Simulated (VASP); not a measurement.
Set up this calculation in VASP 6.6.1, as the native input.

| Quantity | Value |
| --- | --- |
| Task | single point |
| Functional | PBE |
| Potentials or basis | VASP PAW PBE potentials, release 64 (Zr_sv, Se) |
| Cutoff | 500 eV |
| k mesh | 12 × 12 × 12 |
| Occupations | gaussian, width 0.1 eV |
| Spin | no spin polarisation |
| Dipole correction | no |
| Further INCAR settings | ALGO = Normal; EDIFF = 1e-06; NBANDS = 23 |

The structure of ZrSe3 lies in POSCAR:

```
ZrSe3
1.0
   -2.8143954701      2.8143954701      2.8143954701
    2.8143954701     -2.8143954701      2.8143954701
    2.8143954701      2.8143954701     -2.8143954701
Zr Se
1 3
Direct
    0.0000000000      0.0000000000      0.0000000000
    0.0000000000      0.5000000000      0.5000000000
    0.5000000000      0.0000000000      0.5000000000
    0.5000000000      0.5000000000      0.0000000000
```

The cell was generated, and may not be a known phase.

The input as run:

INCAR

```
  PREC = Accurate
  ENCUT = 500
  EDIFF = 1E-6
  ISMEAR = 0
  SIGMA = 0.1
  LREAL = F
  LASPH = T
  NELM = 120
  ALGO = Normal
  ISIF = 2
  LWAVE = F
  LCHARG = F
  GGA = PE
  NBANDS = 23
  GGA_COMPAT = F
```

KPOINTS

```
Automatic mesh
0
Gamma
  12 12 12
```

Potentials or basis: VASP PAW PBE potentials, release 64 (Zr_sv, Se).

The run is started by

```bash
$ cat potpaw_PBE.64/Zr_sv/POTCAR potpaw_PBE.64/Se/POTCAR > POTCAR
$ mpirun -np 1 vasp_std > vasp.out
```

It gave:

```yaml
Pressure: 0.1 GPa
Band_gap_on_the_k_mesh: zero (bands 15 and 16 overlap by 2.97 eV)
```

It took 4.7 min on 1 thread of Intel Xeon 8481C (shared host), peak memory 0.28 GiB.
